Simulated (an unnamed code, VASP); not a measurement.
# TaN in VASP and in the unnamed code

```
Ta N
1.0
     0.00000    2.16785    2.16785
     2.16785    0.00000    2.16785
     2.16785    2.16785    0.00000
Ta N
1 1
Direct
  0.50000 0.50000 0.50000
  0.00000 0.00000 0.00000
```

Alike in both runs: task single point; functional PBEsol; k mesh 20 × 20 × 20; occupations gaussian, width 0.15 eV; no spin polarisation.

|  | VASP | unnamed code |
| --- | --- | --- |
| version | VASP 6.6.1 | unnamed code |
| potentials or method | VASP PAW PBE potentials, release 64 (Ta_pv, N) | scalar-relativistic, plane waves, PAW |
| plane-wave cutoff (eV) | 520 | 520 |
| valence electrons in the cell | 16 | 18 |

```tsv
	VASP	unnamed code	unnamed code less VASP
gap on the k mesh at the Fermi level (eV)	none	none	-
pressure (GPa)	11.6	10.1	-1.42
```

VASP's potentials were made for PBE, not for PBEsol, and the unnamed code warns of the same on its side. A gap of «none» marks a metal or a gap that the smearing closes. VASP's potentials hold 16 valence electrons a cell and the unnamed code's 18, so a difference there can come from the potentials and not from the codes.

Spin-orbit coupling is off throughout.

Run times:

- unnamed code: 2.4 s of wall time on 1 thread of an AMD EPYC 9R45 (Zen 5), started by `dft run input.yaml --threads 1 --pin off --max-ram 2048MiB --backend cpu --events-out ev --progress --plain --runs-dir out`.

Each time is that of a single run on a host shared with other jobs, which can slow it. A time includes anything else that the run computed. The unnamed code was a development build. These times show the scale of the cost.
